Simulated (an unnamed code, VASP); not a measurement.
## Two plane-wave programs on N

Contents of INCAR:

```
  PREC = Accurate
  ENCUT = 520
  EDIFF = 1E-7
  ISMEAR = 0
  SIGMA = 0.05
  LREAL = False
  LASPH = True
  NELM = 150
  ALGO = Normal
  ISIF = 2
  LWAVE = False
  LCHARG = False
  ISPIN = 2
  MAGMOM = 3.18 3.18
  LORBIT = 11
  NBANDS = 16
```

The input KPOINTS:

```
regular mesh
0
Gamma
  12 12 6
```

File POSCAR:

```
N
1.0
    3.6834366744      0.0000000000      0.0000000000
   -1.8417183372      3.1899497332      0.0000000000
    0.0000000000      0.0000000000      5.7133000000
N
2
Direct
    0.3333333333      0.6666666667      0.2500000000
    0.6666666667      0.3333333333      0.7500000000
```

Input for the unnamed code:

```yaml
crystal:
  lattice:
    - [3.6834366744, 0.0, 0.0]
    - [-1.8417183372, 3.1899497332, 0.0]
    - [0.0, 0.0, 5.7133]
  atoms:
    - { symbol: "N", position: [0.3333333333, 0.6666666667, 0.25], spin: 3.18 }
    - { symbol: "N", position: [0.6666666667, 0.3333333333, 0.75], spin: 3.18 }
basis:
  ecutwfc: 420
kpoints:
  mp_grid: { grid: [12, 12, 6] }
hamiltonian:
  xc: lda
scf:
  occupations: { method: gaussian, width: 0.05 }
output:
  forces: true
  stress: true
  eigenvalues: true
  populations: true
  write_density: true
  write_potential: true
  elf: true
  volumetric_format: npy
magnetization:
  spin_polarized: true
```

Change from the starting cell: strain +0.015 along x and y, -0.030 along z, atoms carried along.

Alike in both runs: task single point; functional LDA; k mesh 12 × 12 × 6; occupations gaussian, width 0.05 eV; collinear spin.

```csv
,VASP,unnamed code
version,VASP 6.6.1,unnamed code
potentials or method,"VASP PAW LDA potentials, release 64 (N)","scalar-relativistic, plane waves, PAW"
plane-wave cutoff (eV),520,420
valence electrons in the cell,10,10
```

```csv
,VASP,unnamed code,unnamed code less VASP
gap on the k mesh at the Fermi level (eV),2.08,2.21,+0.131
least direct gap on the mesh (eV),2.08,2.21,+0.131
pressure (GPa),-0.4,-0.3,+0.07
net moment per atom (μB),3.00,3.00,0.000
size of the moment on the site where the two differ most (μB),1.93,2.88,+0.959
```

LDA's correlation is that of Perdew and Zunger in VASP and of Perdew and Wang (1992) in the unnamed code. Site moments also hang on the region over which each program counts them.

Cost of the runs:

- unnamed code: 6.8 s of wall time on 1 thread of an Arm Neoverse V1, started by `dft run input.yaml --threads 1 --pin off --max-ram 2560MiB --backend cpu --events-out ev --progress --plain --runs-dir out`.

Each time is that of a single run on a host shared with other jobs, which can slow it. A time includes anything else that the run computed. The unnamed code was a development build. These times show the scale of the cost.
